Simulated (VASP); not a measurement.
# ZnCd3Se3S (P4/mmm) in VASP: notebook

Runs on ZnCd3Se3S. Level: PBE. Tasks: single point, relaxation of cell and atoms.

Program: VASP 6.6.1. These are calculated values, not measurements. Logs are shortened: lines on timing, memory, paths and dates and some standing lists are left out, and cuts for length are marked.

### 1 The cell of the first run

The structure is tetragonal, space group P4/mmm (No. 123). Conventional cell: a = 3.905 Å, b = 3.905 Å, c = 15.061 Å, α = 90.00°, β = 90.00°, γ = 90.00°. Zn (site symmetry 4/mmm) has 4 S at 2.76 Å within 3.6 Å. Within 3.6 Å of Cd (site symmetry 4mm) lie 5 Se at 2.76 to 2.79 Å. Cd (site symmetry 4/mmm) has 6 Se at 2.76 to 2.91 Å within 3.6 Å. Se (site symmetry 4mm) has 5 Cd at 2.76 to 2.91 Å within 3.6 Å. Se (site symmetry 4/mmm) has 6 Cd at 2.76 to 2.79 Å within 3.6 Å. S (site symmetry 4/mmm) has 4 Zn at 2.76 Å within 3.6 Å.

The cell was generated, and may not be a known phase.

### 2 Single point, PBE

INCAR

```
SYSTEM = ZnCd3Se3S
  ALGO = Normal
  EDIFF = 1E-6
  ENCUT = 500
  GGA = PE
  GGA_COMPAT = .FALSE.
  ISIF = 2
  ISMEAR = 0
  LASPH = .TRUE.
  LCHARG = .FALSE.
  LREAL = .FALSE.
  LWAVE = .FALSE.
  NBANDS = 46
  NELM = 120
  PREC = Accurate
  SIGMA = 0.15
```

KPOINTS

```
k-points
0
G
  3 3 1
  0 0 0
```

POSCAR

```
ZnCd3Se3S
1.0
    3.9050381326      0.0000000000      0.0000000000
    0.0000000000      3.9050381326      0.0000000000
    0.0000000000      0.0000000000     15.0614961292
Zn Cd Se S
1 3 3 1
Direct
    0.5000000000      0.5000000000      0.0000000000
    0.5000000000      0.5000000000      0.3147071290
    0.0000000000      0.0000000000      0.5000000000
    0.5000000000      0.5000000000      0.6852928710
    0.0000000000      0.0000000000      0.3067422501
    0.5000000000      0.5000000000      0.5000000000
    0.0000000000      0.0000000000      0.6932577499
    0.0000000000      0.0000000000      0.0000000000
```

Potentials or basis: VASP PAW PBE potentials, release 64 (Zn, Cd, Se, S).

Run with:

```console
$ cat potpaw_PBE.64/Zn/POTCAR potpaw_PBE.64/Cd/POTCAR potpaw_PBE.64/Se/POTCAR potpaw_PBE.64/S/POTCAR > POTCAR
$ mpirun -np 1 vasp_std > vasp.out
```

OUTCAR:

```text
SYSTEM = ZnCd3Se3S
   EDIFF = 1E-6
   ENCUT = 500
   GGA = PE
   ISIF = 2
   ISMEAR = 0
   LASPH = .TRUE.
   LREAL = .FALSE.
   NELM = 120
   PREC = Accurate

 ion  position               nearest neighbor table
   1  0.500  0.500  0.000-   8 2.76   8 2.76   8 2.76   8 2.76
   2  0.500  0.500  0.315-   5 2.76   5 2.76   5 2.76   5 2.76   6 2.79
   3  0.000  0.000  0.500-   6 2.76   6 2.76   6 2.76   6 2.76   7 2.91   5 2.91
   4  0.500  0.500  0.685-   7 2.76   7 2.76   7 2.76   7 2.76   6 2.79
   5  0.000  0.000  0.307-   2 2.76   2 2.76   2 2.76   2 2.76   3 2.91
   6  0.500  0.500  0.500-   3 2.76   3 2.76   3 2.76   3 2.76   4 2.79   2 2.79
   7  0.000  0.000  0.693-   4 2.76   4 2.76   4 2.76   4 2.76   3 2.91
   8  0.000  0.000  0.000-   1 2.76   1 2.76   1 2.76   1 2.76

  LATTYP: Found a simple tetragonal cell.
 ALAT       =     3.9050381326
 C/A-ratio  =     3.8569395785

  Lattice vectors:

 A1 = (   3.9050381326,   0.0000000000,   0.0000000000)
 A2 = (   0.0000000000,   3.9050381326,   0.0000000000)
 A3 = (   0.0000000000,   0.0000000000,  15.0614961292)

Analysis of symmetry for initial positions (statically):
=====================================================================
 Subroutine PRICEL returns:
 Original cell was already a primitive cell.

 Routine SETGRP: Setting up the symmetry group for a
 simple tetragonal supercell.

 Subroutine GETGRP returns: Found 16 space group operations
 (whereof 16 operations were pure point group operations)
 out of a pool of 16 trial point group operations.

The static configuration has the point symmetry D_4h.

Analysis of symmetry for dynamics (positions and initial velocities):
=====================================================================
 Subroutine PRICEL returns:
 Original cell was already a primitive cell.

 Routine SETGRP: Setting up the symmetry group for a
 simple tetragonal supercell.

 Subroutine GETGRP returns: Found 16 space group operations
 (whereof 16 operations were pure point group operations)
 out of a pool of 16 trial point group operations.

The dynamic configuration has the point symmetry D_4h.

 Subroutine INISYM returns: Found 16 space group operations
 (whereof 16 operations are pure point group operations),
 and found     1 'primitive' translations

----------------------------------------------------------------------------------------

                                     Primitive cell

  volume of cell :     229.6776

  direct lattice vectors                    reciprocal lattice vectors
     3.905038133  0.000000000  0.000000000     0.256079446  0.000000000  0.000000000
     0.000000000  3.905038133  0.000000000     0.000000000  0.256079446  0.000000000
     0.000000000  0.000000000 15.061496129     0.000000000  0.000000000  0.066394466

  length of vectors
     3.905038133  3.905038133 15.061496129     0.256079446  0.256079446  0.066394466

  position of ions in fractional coordinates (direct lattice)
     0.500000000  0.500000000  0.000000000
     0.500000000  0.500000000  0.314707129
     0.000000000  0.000000000  0.500000000
     0.500000000  0.500000000  0.685292871
     0.000000000  0.000000000  0.306742250
     0.500000000  0.500000000  0.500000000
     0.000000000  0.000000000  0.693257750
     0.000000000  0.000000000  0.000000000

  ion indices of the primitive-cell ions
   primitive index   ion index
                 1           1
                 2           2
                 3           3
                 4           4
                 5           5
                 6           6
                 7           7
                 8           8

----------------------------------------------------------------------------------------

 KPOINTS: k-points

Automatic generation of k-mesh.
 Grid dimensions read from file:
 generate k-points for:    3    3    1

 Generating k-lattice:

  Cartesian coordinates                     Fractional coordinates (reciprocal lattice)
     0.085359815  0.000000000  0.000000000     0.333333333  0.000000000  0.000000000
     0.000000000  0.085359815  0.000000000     0.000000000  0.333333333  0.000000000
     0.000000000  0.000000000  0.066394466     0.000000000  0.000000000  1.000000000

  Length of vectors
     0.085359815  0.085359815  0.066394466

  Shift w.r.t. Gamma in fractional coordinates (k-lattice)
     0.000000000  0.000000000  0.000000000

 Subroutine IBZKPT returns following result:
 ===========================================

 Found      3 irreducible k-points:

 Following reciprocal coordinates:
            Coordinates               Weight
  0.000000  0.000000  0.000000      1.000000
  0.333333  0.000000  0.000000      4.000000
  0.333333  0.333333  0.000000      4.000000
   k-points           NKPTS =      3   k-points in BZ     NKDIM =      3   number of bands    NBANDS=     46
   number of dos      NEDOS =    301   number of ions     NIONS =      8
   total plane-waves  NPLWV =  87808
[... 17 lines left out ...]
   EDIFFG = 0.1E-04   stopping-criterion for IOM
   NSW    =      0    number of steps for IOM
   IBRION =     -1    ionic relax: 0-MD 1-quasi-New 2-CG
   NFREE  =      0    steps in history (QN), initial steepest desc. (CG)
   ISIF   =      2    stress and relaxation
   ISYM   =      2    0-nonsym 1-usesym 2-fastsym
   POTIM  = 0.5000    time-step for ionic-motion
   TEBEG  =    0.0;   TEEND  =   0.0 temperature during run
   PSTRESS=    0.0 pullay stress
   NELECT =      72.0000    total number of electrons
   NUPDOWN=      -1.0000    fix difference up-down
   EMIN   =  10.00;   EMAX   =-10.00  energy-range for DOS
   EFERMI =   0.00;   METHOD = LEGACY
   ISMEAR =     0;   SIGMA  =   0.15  broadening in eV -4-tet -1-fermi 0-gaus
   EFERMI_NEDOS =   21; number of points for ismear=-14 and -15
   IALGO  =     38    algorithm
   IMIX   =      4    mixing-type and parameters
     AMIX     =   0.40;   BMIX     =  1.00
     AMIX_MAG =   1.60;   BMIX_MAG =  1.00
  volume/ion in A,a.u.               =      28.71       193.74
  Fermi-wavevector in a.u.,A,eV,Ry     =   1.112106  2.101575 16.827404  1.236779
  Thomas-Fermi vector in A             =   2.248676
   LORBIT       =      0    0 simple, 1 ext, 2 COOP (PROOUT), +10 PAW based schemes
   GGA     = PE    functional components
   LHFCALC =     F    Hartree Fock is set to
   AEXX    =    0.0000 exact exchange contribution
   IVDW    =     0    specifies the selected vdW correction
   LEPSILON=     F    determine dielectric tensor
   LRPA    =     F    only Hartree local field effects (RPA)
 non-spin polarized calculation
 Gauss-broadening in eV      SIGMA  =   0.15
  energy-cutoff  :      500.00
  volume of cell :      229.68
 maximum number of plane-waves:      5834
   NGX = 15   NGY = 15   NGZ = 55

 number of electron      72.0000009 magnetization

 Free energy of the ion-electron system (eV)
  ---------------------------------------------------
  ext. energy  EPLUGINS =         0.00000000
  ---------------------------------------------------
  free energy    TOTEN  =       -19.15963296 eV

  energy without entropy =      -19.09983026  energy(sigma->0) =      -19.12973161

 E-fermi :   0.7667     XC(G=0):  -8.5349

 val. band max:        0.6933577268   @ k =   0.3333   0.0000   0.0000
 cond. band min:       0.7805990789   @ k =   0.0000   0.0000   0.0000
 fundamental gap:      0.0872413520
 Fermi energy:         0.7667289986

 k-point     1 :       0.0000    0.0000    0.0000
  band No.  band energies     occupation
      1     -12.5134      2.00000
      2     -11.9545      2.00000
      3     -11.8071      2.00000
      4     -10.4363      2.00000
      5      -7.5874      2.00000
      6      -7.5708      2.00000
[... 38 lines left out ...]
     45       7.3698      0.00000
     46       7.6852      0.00000

 k-point     2 :       0.3333    0.0000    0.0000
  band No.  band energies     occupation
      1     -12.0023      2.00000
      2     -11.5006      2.00000
      3     -11.4787      2.00000
      4     -10.1040      2.00000
      5      -7.6962      2.00000
      6      -7.6848      2.00000
[... 38 lines left out ...]
     45       6.7657      0.00000
     46       6.9151      0.00000

 k-point     3 :       0.3333    0.3333    0.0000
  band No.  band energies     occupation
      1     -11.8528      2.00000
      2     -11.4519      2.00000
      3     -11.4197      2.00000
      4      -9.9128      2.00000
      5      -7.6241      2.00000
      6      -7.5527      2.00000
[... 38 lines left out ...]
     45       7.4701      0.00000
     46       7.5519      0.00000

------------------------ aborting loop because EDIFF is reached ----------------------------------------

  FORCE on cell =-STRESS in cart. coord.  units (eV):
  Direction    XX          YY          ZZ          XY          YZ          ZX
  --------------------------------------------------------------------------------------
  -------------------------------------------------------------------------------------
  Total        0.4967433      0.4967433      0.3981289      0.0000000     -0.0000000      0.0000000
  in kB        3.4651653      3.4651653      2.7772544      0.0000000     -0.0000000      0.0000000
  external PRESSURE =       3.2358616 kB  Pullay stress =       0.0000000 kB

 VOLUME and BASIS-vectors are now :
 -----------------------------------------------------------------------------
  energy-cutoff  :      500.00
  volume of cell :      229.68
      direct lattice vectors                 reciprocal lattice vectors
     3.905038133  0.000000000  0.000000000     0.256079446  0.000000000  0.000000000
     0.000000000  3.905038133  0.000000000     0.000000000  0.256079446  0.000000000
     0.000000000  0.000000000 15.061496129     0.000000000  0.000000000  0.066394466

 POSITION                                       TOTAL-FORCE (eV/Angst)
 -----------------------------------------------------------------------------------
      1.95252      1.95252      0.00000         0.000000     -0.000000     -0.000000
      1.95252      1.95252      4.73996         0.000000      0.000000     -0.040087
      0.00000      0.00000      7.53075         0.000000     -0.000000     -0.000000
      1.95252      1.95252     10.32154         0.000000      0.000000      0.040087
      0.00000      0.00000      4.62000         0.000000     -0.000000     -0.009877
      1.95252      1.95252      7.53075         0.000000     -0.000000     -0.000000
      0.00000      0.00000     10.44150        -0.000000     -0.000000      0.009877
      0.00000      0.00000      0.00000         0.000000     -0.000000     -0.000000
 -----------------------------------------------------------------------------------
    total drift:                                0.000000      0.000000      0.000000

  FREE ENERGIE OF THE ION-ELECTRON SYSTEM (eV)
  ---------------------------------------------------
  free  energy   TOTEN  =       -19.1596329583 eV

  energy  without entropy=      -19.0998302587  energy(sigma->0) =      -19.12973161
```

It took 73 s on 1 thread of Intel Xeon 8481C, shared host; peak memory 0.29 GiB.

Results:

```
Free energy            : -19.1596 eV
Pressure               : 0.3 GPa
Largest force          : 0.040 eV/Å
Band gap on the k mesh : zero (bands 36 and 37 overlap by 0.29 eV)
```

Forces on the atoms (eV/Å):
```
Zn   0.000  0.000  0.000
Cd   0.000  0.000 -0.040
Cd   0.000  0.000  0.000
Cd   0.000  0.000  0.040
Se   0.000  0.000 -0.010
Se   0.000  0.000  0.000
Se   0.000  0.000  0.010
S    0.000  0.000  0.000
```

Levels at points of the mesh, in eV from the Fermi level:
| k point | band 34 | band 35 | band 36 | band 37 | band 38 | band 39 |
| --- | --- | --- | --- | --- | --- | --- |
| (0.00, 0.00, 0.00) | -0.92 | -0.79 | -0.79 | -0.36 | 0.01 | 1.10 |

Caveat: the k points lie up to 0.54 Å⁻¹ apart; semilocal functionals underestimate gaps, and a narrow one can read as zero.

### 3 Single point, PBE

This run uses another cell than the first one, of 22.26 Å³/atom.

INCAR

```
PREC     = Accurate       # precision mode
ENCUT    = 500            # plane-wave cutoff, eV
EDIFF    = 1E-6           # SCF threshold, eV
ISMEAR   = 0              # smearing method
SIGMA    = 0.15           # smearing width, eV
LREAL    = False          # projectors in reciprocal space
LASPH    = True           # aspherical terms in the spheres
NELM     = 120            # most SCF steps
ALGO     = Normal         # electronic algorithm
ISIF     = 2              # what is computed and relaxed
LWAVE    = False          # write WAVECAR
LCHARG   = False          # write CHGCAR
GGA      = PE             # functional
NBANDS   = 46             # bands
GGA_COMPAT= False
```

KPOINTS

```
regular mesh
0
Gamma
  3 3 1
```

POSCAR

```
ZnCd3Se3S
1.0
    4.0865390664      0.0000000000      0.0000000000
    0.0000000000      4.0865390664      0.0000000000
    0.0000000000      0.0000000000     10.6658220715
Zn Cd Se S
1 3 3 1
Direct
    0.0000000000      0.0000000000      0.5000000000
    0.5000000000      0.5000000000      0.7401831977
    0.0000000000      0.0000000000      0.0000000000
    0.5000000000      0.5000000000      0.2598168023
    0.0000000000      0.0000000000      0.7345226182
    0.5000000000      0.5000000000      0.0000000000
    0.0000000000      0.0000000000      0.2654773818
    0.5000000000      0.5000000000      0.5000000000
```

Potentials or basis: VASP PAW PBE potentials, release 64 (Zn, Cd, Se, S).

Run with:

```console
$ cat potpaw_PBE.64/Zn/POTCAR potpaw_PBE.64/Cd/POTCAR potpaw_PBE.64/Se/POTCAR potpaw_PBE.64/S/POTCAR > POTCAR
$ mpirun -np 1 vasp_std > vasp.out
```

It used 30 s of CPU time on 1 thread of Intel(R) Xeon(R) Processor (Emerald Rapids), on a shared host.

It converged, with:

- Free energy: -21.2169 eV
- Pressure: 0.5 GPa
- Largest force: 0.031 eV/Å
- Band gap on the k mesh: zero (bands 36 and 37 overlap by 0.24 eV)

Forces on the atoms (eV/Å):
```
Zn   0.000  0.000  0.000
Cd   0.000  0.000 -0.031
Cd   0.000  0.000  0.000
Cd   0.000  0.000  0.031
Se   0.000  0.000 -0.017
Se   0.000  0.000  0.000
Se   0.000  0.000  0.017
S    0.000  0.000  0.000
```

Stress tensor (GPa, compression positive):
```
0.39 0.00 0.00
0.00 0.39 0.00
0.00 0.00 0.84
```

Levels at points of the mesh, in eV from the Fermi level:
```tsv
k point	band 32	band 33	band 34	band 35	band 36	band 37	band 38	band 39	band 40	band 41
(0.00, 0.00, 0.00)	-1.33	-1.33	-1.02	-0.57	-0.35	-0.35	0.40	3.19	3.27	5.30
```

Caveat: the k points lie up to 0.59 Å⁻¹ apart; semilocal functionals underestimate gaps, and a narrow one can read as zero.

### 4 Relaxation of cell and atoms, PBE

This run uses another cell than the first one, of 19.74 Å³/atom.

INCAR

```
SYSTEM = ZnCd3Se3S
  ALGO = Normal
  EDIFF = 1E-7
  EDIFFG = -0.08
  ENCUT = 500
  GGA = PE
  GGA_COMPAT = .FALSE.
  IBRION = 2
  ISIF = 3
  ISMEAR = 0
  LASPH = .TRUE.
  LCHARG = .FALSE.
  LREAL = .FALSE.
  LWAVE = .FALSE.
  NELM = 120
  NELMIN = 4
  NSW = 36
  PREC = Accurate
  SIGMA = 0.15
```

KPOINTS

```
k-points
0
G
  3 3 1
  0 0 0
```

POSCAR

```
ZnCd3Se3S
1.0
    3.6653590400      0.0000000000      0.0000000000
    0.0000000000      3.6653590400      0.0000000000
    0.0000000000      0.0000000000     11.7517682400
Zn Cd Se S
1 3 3 1
Direct
    0.0000000000      0.0000000000      0.0000000000
    0.0000000000      0.0000000000      0.2711060000
    0.5000000000      0.5000000000      0.5000000000
    0.0000000000      0.0000000000      0.7288940000
    0.5000000000      0.5000000000      0.2681739900
    0.0000000000      0.0000000000      0.5000000000
    0.5000000000      0.5000000000      0.7318260100
    0.5000000000      0.5000000000      0.0000000000
```

Run with:

```console
$ cat potpaw_PBE.64/Zn/POTCAR potpaw_PBE.64/Cd/POTCAR potpaw_PBE.64/Se/POTCAR potpaw_PBE.64/S/POTCAR > POTCAR
$ mpirun -np 1 vasp_std > vasp.out
```

Run time: 8 min. Hardware: 1 thread of Intel Xeon 8481C, shared host; peak memory 0.27 GiB.

Results (log left out):

- Free energy: -19.0643 eV
- Relaxed volume: 26.97 Å³/atom
- Relaxed cell: a = 3.912 Å, b = 3.912 Å, c = 14.099 Å, α = 90.00°, β = 90.00°, γ = 90.00°
- Space group after relaxing (to 0.1 Å): P4/mmm (No. 123)
- Energy gained by relaxing: 246.1 meV/atom
- Ionic steps: 21
- Pressure after relaxing: -0.1 GPa
- Largest force after relaxing: 0.066 eV/Å
- Band gap on the k mesh: zero (bands 36 and 37 overlap by 0.51 eV)

Forces on the atoms (eV/Å):
```
Zn   0.000  0.000  0.000
Cd   0.000  0.000  0.066
Cd   0.000  0.000  0.000
Cd   0.000  0.000 -0.066
Se   0.000  0.000 -0.061
Se   0.000  0.000  0.000
Se   0.000  0.000  0.061
S    0.000  0.000  0.000
```

Stress tensor (GPa, compression positive):
```
-0.15  0.00  0.00
 0.00 -0.15  0.00
 0.00  0.00  0.04
```

Step by step:
```csv
step,energy change (eV),largest force (eV/Å),pressure (GPa),volume (Å³)
1,0.0000,0.4675,17.93,157.88
2,-1.2869,0.4527,-4.25,213.88
3,-1.6254,0.2726,0.22,192.15
4,-1.6252,0.2744,0.01,192.88
5,-1.6628,0.3425,-0.03,193.90
6,-1.7538,0.3810,0.08,196.82
7,-1.7245,0.3008,1.26,202.02
8,-1.7788,0.3368,0.43,199.00
9,-1.8093,0.3232,-0.05,201.88
10,-1.8468,0.3277,-0.93,208.09
11,-1.8383,0.3605,-2.18,220.85
12,-1.8567,0.3354,-1.48,213.01
13,-1.8814,0.3136,-1.23,212.81
14,-1.9340,0.2349,-0.42,212.20
15,-1.9260,0.2656,1.57,210.96
16,-1.9509,0.1491,0.37,211.68
17,-1.9510,0.1428,0.43,211.64
18,-1.9588,0.1235,0.24,212.98
19,-1.9619,0.1202,0.03,214.53
20,-1.9639,0.1049,0.00,214.84
21,-1.9687,0.0664,-0.09,215.78
```

Final structure:
```
CELL_PARAMETERS angstrom
3.91216 0.00000 0.00000
0.00000 3.91216 0.00000
0.00000 0.00000 14.09896
ATOMIC_POSITIONS crystal
Zn 0.00000 0.00000 0.00000
Cd 0.00000 0.00000 0.29918
Cd 0.50000 0.50000 0.50000
Cd 0.00000 0.00000 0.70082
Se 0.50000 0.50000 0.29742
Se 0.00000 0.00000 0.50000
Se 0.50000 0.50000 0.70258
S 0.50000 0.50000 0.00000
```

Levels at points of the mesh, in eV from the Fermi level:
```csv
k point,band 32,band 33,band 34,band 35,band 36,band 37,band 38,band 39,band 40,band 41
"(0.00, 0.00, 0.00)",-0.99,-0.99,-0.82,-0.82,-0.82,-0.57,0.06,1.24,1.45,4.62
```

Caveat: the k points lie up to 0.54 Å⁻¹ apart in the final cell, too coarse for converged energies and pressures of a metal; the volume moved by over 15 % at a fixed basis, so the end points are rough; semilocal functionals underestimate gaps, and a narrow one can read as zero; the relaxation stopped at a loose force limit of 0.08 eV/Å, so its end isn't a converged minimum.

### 5 Overview

| task | cell | gap on the mesh (eV) | pressure (GPa) | largest force (eV/Å) |
| --- | --- | --- | --- | --- |
| single point | a = 3.905, b = 3.905, c = 15.061 Å, 8 atoms, atomic positions A | none | 0.3 | 0.04 |
| single point | a = 4.087, b = 4.087, c = 10.666 Å, 8 atoms, atomic positions B | none | 0.5 | 0.03 |
| relaxation of cell and atoms | relaxed from a = 3.665, b = 3.665, c = 11.752 Å, 8 atoms, atomic positions C | none | -0.1 | 0.07 |

Alike in all rows: level PBE; potentials or basis VASP PAW PBE potentials, release 64 (Zn, Cd, Se, S); no spin polarisation; k mesh 3 × 3 × 1; cutoff (eV) 500; smearing gaussian 0.15 eV.

Caveats: all runs use coarse meshes; semilocal functionals underestimate gaps, and a narrow one can read as zero; the volume moved by over 15 % at a fixed basis, so the end points are rough (at least some runs); the relaxation stopped at a loose force limit of 0.08 eV/Å, so its end isn't a converged minimum (at least some runs).

Total energies depend on the potentials used, so only differences within one code and one set of settings carry meaning.

The gap in the log of VASP goes by the Fermi energy; the results here count the filled bands.